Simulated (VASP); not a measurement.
# NiSO in VASP: single point with HSE06

Aim: the single point of NiSO with HSE06.

All numbers are computed with VASP 6.6.1; they aren't measurements. Logs are shortened: lines on timing, memory, paths and dates and some standing lists are left out, and cuts for length are marked.

## Step 1: The cell of the first run

The cell holds a slab with vacuum, 3 atoms: a = 3.414 Å, b = 3.414 Å, c = 29.097 Å, α = 90.00°, β = 90.00°, γ = 120.00°.

## Step 2: Single point, HSE06

File POSCAR:

```
NiSO
1.0
    3.4144196443      0.0000000000      0.0000000000
   -1.7072098221      2.9569741511      0.0000000000
    0.0000000000      0.0000000000     29.0965856008
Ni O S
1 1 1
Direct
    0.3333333333      0.6666666667      0.3093971110
    0.6666666667      0.3333333333      0.3383744802
    0.6666666667      0.3333333333      0.2801723390
```

File INCAR.step1:

```
SYSTEM = NiSO
  ALGO = Normal
  DIPOL = 0.5 0.5 0.309
  EDIFF = 1E-5
  ENCUT = 520
  GGA = PE
  IDIPOL = 3
  ISIF = 2
  ISMEAR = 0
  LASPH = .True.
  LCHARG = .False.
  LDIPOL = .True.
  LREAL = .False.
  LWAVE = .True.
  NBANDS = 18
  NELM = 80
  PREC = Accurate
  SIGMA = 0.01
```

File INCAR.step2:

```
SYSTEM = NiSO
  ALGO = Normal
  DIPOL = 0.5 0.5 0.309
  EDIFF = 1E-6
  ENCUT = 520
  GGA = PE
  HFSCREEN = 0.2079
  IDIPOL = 3
  ISIF = 2
  ISMEAR = 0
  ISTART = 1
  LASPH = .True.
  LCHARG = .False.
  LDIPOL = .True.
  LHFCALC = .True.
  LREAL = .False.
  LWAVE = .False.
  NBANDS = 18
  NELM = 80
  PREC = Accurate
  PRECFOCK = Normal
  SIGMA = 0.01
```

File KPOINTS:

```
k-points
0
Gamma
  6 6 1
  0 0 0
```

Potentials or basis: VASP PAW PBE potentials, release 64 (Ni, O, S).

The run is started by

```console
cat potpaw_PBE.64/Ni/POTCAR potpaw_PBE.64/O/POTCAR potpaw_PBE.64/S/POTCAR > POTCAR
cp INCAR.step1 INCAR
mpirun -np 1 vasp_std > vasp.out
cp INCAR.step2 INCAR
mpirun -np 1 vasp_std > vasp.out
```

OUTCAR:

```text
SYSTEM = NiSO
   EDIFF = 1E-6
   ENCUT = 520
   GGA = PE
   HFSCREEN = 0.2079
   ISIF = 2
   ISMEAR = 0
   ISTART = 1
   LASPH = .True.
   LHFCALC = .True.
   LREAL = .False.
   NELM = 80
   PREC = Accurate
   PRECFOCK = Normal

 ion  position               nearest neighbor table
   1  0.333  0.667  0.309-   2 2.14   2 2.14   2 2.14   3 2.15   3 2.15   3 2.15
   2  0.667  0.333  0.338-   3 1.69   1 2.14   1 2.14   1 2.14
   3  0.667  0.333  0.280-   2 1.69   1 2.15   1 2.15   1 2.15

  LATTYP: Found a hexagonal cell.
 ALAT       =     3.4144196443
 C/A-ratio  =     8.5216782446

  Lattice vectors:

 A1 = (   3.4144196443,   0.0000000000,   0.0000000000)
 A2 = (  -1.7072098221,   2.9569741511,   0.0000000000)
 A3 = (   0.0000000000,   0.0000000000,  29.0965856008)

Analysis of symmetry for initial positions (statically):
=====================================================================
 Subroutine PRICEL returns:
 Original cell was already a primitive cell.

 Routine SETGRP: Setting up the symmetry group for a
 hexagonal supercell.

 Subroutine GETGRP returns: Found  6 space group operations
 (whereof  6 operations were pure point group operations)
 out of a pool of 24 trial point group operations.

The static configuration has the point symmetry C_3v.

Analysis of symmetry for dynamics (positions and initial velocities):
=====================================================================
 Subroutine PRICEL returns:
 Original cell was already a primitive cell.

 Routine SETGRP: Setting up the symmetry group for a
 hexagonal supercell.

 Subroutine GETGRP returns: Found  6 space group operations
 (whereof  6 operations were pure point group operations)
 out of a pool of 24 trial point group operations.

The dynamic configuration has the point symmetry C_3v.

 Subroutine INISYM returns: Found  6 space group operations
 (whereof  6 operations are pure point group operations),
 and found     1 'primitive' translations

----------------------------------------------------------------------------------------

                                     Primitive cell

  volume of cell :     293.7693

  direct lattice vectors                    reciprocal lattice vectors
     3.414419644  0.000000000  0.000000000     0.292875541  0.169091772  0.000000000
    -1.707209822  2.956974151  0.000000000     0.000000000  0.338183545  0.000000000
     0.000000000  0.000000000 29.096585601     0.000000000  0.000000000  0.034368294

  length of vectors
     3.414419644  3.414419644 29.096585601     0.338183545  0.338183545  0.034368294

  position of ions in fractional coordinates (direct lattice)
     0.333333333  0.666666667  0.309397111
     0.666666667  0.333333333  0.338374480
     0.666666667  0.333333333  0.280172339

  ion indices of the primitive-cell ions
   primitive index   ion index
                 1           1
                 2           2
                 3           3

----------------------------------------------------------------------------------------

 KPOINTS: k-points

Automatic generation of k-mesh.
 Grid dimensions read from file:
 generate k-points for:    6    6    1

 Generating k-lattice:

  Cartesian coordinates                     Fractional coordinates (reciprocal lattice)
     0.048812590  0.028181962  0.000000000     0.166666667  0.000000000  0.000000000
     0.000000000  0.056363924  0.000000000     0.000000000  0.166666667  0.000000000
     0.000000000  0.000000000  0.034368294     0.000000000  0.000000000  1.000000000

  Length of vectors
     0.056363924  0.056363924  0.034368294

  Shift w.r.t. Gamma in fractional coordinates (k-lattice)
     0.000000000  0.000000000  0.000000000

 Subroutine IBZKPT returns following result:
 ===========================================

 Found      7 irreducible k-points:

 Following reciprocal coordinates:
            Coordinates               Weight
  0.000000  0.000000  0.000000      1.000000
  0.166667  0.000000  0.000000      6.000000
  0.333333  0.000000  0.000000      6.000000
  0.500000  0.000000  0.000000      3.000000
  0.166667  0.166667  0.000000      6.000000
  0.333333  0.166667  0.000000     12.000000
  0.333333  0.333333  0.000000      2.000000
   k-points           NKPTS =      7   k-points in BZ     NKDIM =     36   number of bands    NBANDS=     18
   number of dos      NEDOS =    301   number of ions     NIONS =      3
   total plane-waves  NPLWV = 169344
   dimension x,y,z NGX =    28 NGY =   28 NGZ =  216
   dimension x,y,z NGXF=    56 NGYF=   56 NGZF=  432
   ions per type =               1   1   1
   NGX,Y,Z   is equivalent  to a cutoff of  13.63, 13.63, 12.34 a.u.
   NGXF,Y,Z  is equivalent  to a cutoff of  27.27, 27.27, 24.68 a.u.
 SYSTEM =  NiSO
   PREC   = accura    normal or accurate (medium, high low for compatibility)
   ISTART =      1    job   : 0-new  1-cont  2-samecut
   ICHARG =      0    charge: 1-file 2-atom 10-const
   ISPIN  =      1    spin polarized calculation?
   LNONCOLLINEAR =      F non collinear calculations
   LSORBIT =      F    spin-orbit coupling
   LASPH  =      T    aspherical Exc in radial PAW
   ENCUT  =  520.0 eV  38.22 Ry    6.18 a.u.   6.35  6.35 54.10*2*pi/ulx,y,z
   NELM   =     80;   NELMIN=  2; NELMDL=  0     # of ELM steps
   EDIFF  = 0.1E-05   stopping-criterion for ELM
   LREAL  =      F    real-space projection
   EDIFFG = 0.1E-04   stopping-criterion for IOM
   NSW    =      0    number of steps for IOM
   IBRION =     -1    ionic relax: 0-MD 1-quasi-New 2-CG
   NFREE  =      0    steps in history (QN), initial steepest desc. (CG)
   ISIF   =      2    stress and relaxation
   ISYM   =      3    0-nonsym 1-usesym 2-fastsym
   POTIM  = 0.5000    time-step for ionic-motion
   TEBEG  =    0.0;   TEEND  =   0.0 temperature during run
   PSTRESS=    0.0 pullay stress
   NELECT =      22.0000    total number of electrons
   NUPDOWN=      -1.0000    fix difference up-down
   EMIN   =  10.00;   EMAX   =-10.00  energy-range for DOS
   EFERMI =   0.00;   METHOD = LEGACY
   ISMEAR =     0;   SIGMA  =   0.01  broadening in eV -4-tet -1-fermi 0-gaus
   EFERMI_NEDOS =   21; number of points for ismear=-14 and -15
   IALGO  =     38    algorithm
   IMIX   =      1    mixing-type and parameters
     AMIX     =   0.40;   BMIX     =  1.00
     AMIX_MAG =   1.60;   BMIX_MAG =  1.00
  volume/ion in A,a.u.               =      97.92       660.82
  Fermi-wavevector in a.u.,A,eV,Ry     =   0.690049  1.304004  6.478663  0.476168
  Thomas-Fermi vector in A             =   1.771308
   LORBIT       =      0    0 simple, 1 ext, 2 COOP (PROOUT), +10 PAW based schemes
   GGA     = PE    functional components
   LHFCALC =     T    Hartree Fock is set to
   PRECFOCK=normal    Normal, Fast or Accurate (Low or Medium for compatibility)
   ENCUT4O =  -1.0   cutoff for four orbital integrals eV
   NKREDX  =     1    reduce k-point grid by
   NKREDY  =     1    reduce k-point grid by
   NKREDZ  =     1    reduce k-point grid by
   AEXX    =    0.2500 exact exchange contribution
   HFSCREEN=    0.2079 screening length (either q_TF or 0.3 A-1)
   HFSCREENC=   0.2079 screening length for correlation (either q_TF or 0.3 A-1)
   ENCUTFOCK=  -1.0 apply spherical cutoff to Coloumb kernel
   IVDW    =     0    specifies the selected vdW correction
   LEPSILON=     F    determine dielectric tensor
   LRPA    =     F    only Hartree local field effects (RPA)
 non-spin polarized calculation
 Gauss-broadening in eV      SIGMA  =   0.01
  energy-cutoff  :      520.00
  volume of cell :      293.77
 maximum number of plane-waves:      7959
 NGX is ok and might be reduce to    28
  NGX = 20; NGY = 20; NGZ =180

 number of electron      22.0000002 magnetization

 dipolmoment           0.000000      0.000000      0.094959 electrons x Angstroem

 Free energy of the ion-electron system (eV)
  ---------------------------------------------------
  ext. energy  EPLUGINS =         0.00000000
  ---------------------------------------------------
  free energy    TOTEN  =       -18.78404825 eV

  energy without entropy =      -18.78404825  energy(sigma->0) =      -18.78404825

 E-fermi :  -2.7666     XC(G=0):  -1.6393

 val. band max:       -2.8740495609   @ k =   0.0000   0.0000   0.0000
 cond. band min:      -2.5982957786   @ k =   0.3333   0.3333   0.0000
 fundamental gap:      0.2757537823
 Fermi energy:        -2.7666063456

 k-point     1 :       0.0000    0.0000    0.0000
  band No.  band energies     occupation
      1     -27.3454      2.00000
      2     -18.9675      2.00000
      3     -11.2876      2.00000
      4     -11.1067      2.00000
      5     -11.1067      2.00000
      6      -7.4587      2.00000
[... 10 lines left out ...]
     17       2.0691      0.00000
     18       2.1656      0.00000

 k-point     2 :       0.1667    0.0000    0.0000
  band No.  band energies     occupation
      1     -27.2648      2.00000
      2     -18.8005      2.00000
      3     -11.6147      2.00000
      4     -10.9830      2.00000
      5     -10.9790      2.00000
      6      -7.6791      2.00000
[... 10 lines left out ...]
     17       2.5390      0.00000
     18       2.7375      0.00000

 k-point     3 :       0.3333    0.0000    0.0000
  band No.  band energies     occupation
      1     -27.1009      2.00000
      2     -18.4128      2.00000
      3     -12.2846      2.00000
      4     -10.6900      2.00000
      5     -10.6777      2.00000
      6      -8.0940      2.00000
[... 10 lines left out ...]
     17       3.5803      0.00000
     18       3.8839      0.00000

 k-point     4 :       0.5000    0.0000    0.0000
  band No.  band energies     occupation
      1     -27.0175      2.00000
      2     -18.1812      2.00000
      3     -12.6321      2.00000
      4     -10.5249      2.00000
      5     -10.5222      2.00000
      6      -8.3789      2.00000
[... 10 lines left out ...]
     17       4.6949      0.00000
     18       5.0673      0.00000

 k-point     5 :       0.1667    0.1667    0.0000
  band No.  band energies     occupation
      1     -27.1425      2.00000
      2     -18.5192      2.00000
      3     -12.0267      2.00000
      4     -10.8915      2.00000
      5     -10.7198      2.00000
      6      -8.2343      2.00000
[... 10 lines left out ...]
     17       3.4410      0.00000
     18       3.7626      0.00000

 k-point     6 :       0.3333    0.1667    0.0000
  band No.  band energies     occupation
      1     -27.0187      2.00000
      2     -18.1891      2.00000
      3     -12.3380      2.00000
      4     -10.8918      2.00000
      5     -10.4719      2.00000
      6      -8.7891      2.00000
[... 10 lines left out ...]
     17       4.4675      0.00000
     18       4.9387      0.00000

 k-point     7 :       0.3333    0.3333    0.0000
  band No.  band energies     occupation
      1     -26.9780      2.00000
      2     -18.0725      2.00000
      3     -11.8882      2.00000
      4     -11.5067      2.00000
      5     -10.3925      2.00000
      6      -9.1009      2.00000
[... 10 lines left out ...]
     17       5.8257      0.00000
     18       6.0686      0.00000

------------------------ aborting loop because EDIFF is reached ----------------------------------------

 vacuum level on the upper side and lower side of the slab       (xc-potential included)         0.664        -1.036

  FORCE on cell =-STRESS in cart. coord.  units (eV):
  Direction    XX          YY          ZZ          XY          YZ          ZX
  --------------------------------------------------------------------------------------
  -------------------------------------------------------------------------------------
  Total       -0.0585630     -0.0585630     -1.2639257     -0.0000000      0.0000000     -0.0000000
  in kB       -0.3193944     -0.3193944     -6.8932764     -0.0000000      0.0000000     -0.0000000
  external PRESSURE =      -2.5106884 kB  Pullay stress =       0.0000000 kB

 VOLUME and BASIS-vectors are now :
 -----------------------------------------------------------------------------
  energy-cutoff  :      520.00
  volume of cell :      293.77
      direct lattice vectors                 reciprocal lattice vectors
     3.414419644  0.000000000  0.000000000     0.292875541  0.169091772  0.000000000
    -1.707209822  2.956974151  0.000000000     0.000000000  0.338183545  0.000000000
     0.000000000  0.000000000 29.096585601     0.000000000  0.000000000  0.034368294

 POSITION                                       TOTAL-FORCE (eV/Angst)
 -----------------------------------------------------------------------------------
     -0.00000      1.97132      9.00240         0.000000     -0.000000      0.435740
      1.70721      0.98566      9.84554        -0.000000      0.000000     -0.932411
      1.70721      0.98566      8.15206        -0.000000      0.000000      0.496671
 -----------------------------------------------------------------------------------
    total drift:                                0.000000     -0.000000      0.000652

  FREE ENERGIE OF THE ION-ELECTRON SYSTEM (eV)
  ---------------------------------------------------
  free  energy   TOTEN  =       -18.7840482546 eV

  energy  without entropy=      -18.7840482546  energy(sigma->0) =      -18.78404825

 vacuum level on the upper side and lower side of the slab         2.144         0.410
```

It took 55 min on 1 thread of Intel Xeon 8259CL, shared host; peak memory 0.59 GiB.

Results:

- Free energy: -18.7840 eV
- Largest force: 0.932 eV/Å
- Band gap on the k mesh: 0.28 eV (least direct gap 0.67 eV)

Forces on the atoms (eV/Å):
```
Ni   0.000  0.000  0.436
O    0.000  0.000 -0.932
S    0.000  0.000  0.497
```

Levels at points of the mesh, in eV from the valence-band top:
```
           k point  band 8  band 9  band 10  band 11  band 12  band 13  band 14  band 15
(0.00, 0.00, 0.00)   -3.67   -2.24    -2.24     0.00     0.67     0.67     2.88     3.45
(0.50, 0.00, 0.00)   -4.14   -3.79    -3.29    -2.05     0.72     2.43     5.38     6.23
```

Caveat: the PAW data sets were made with another functional, which shifts forces and pressure a little; the run has no spin polarisation. Spin polarisation is off, so any magnetic state and its effect on volume and gap are missing.
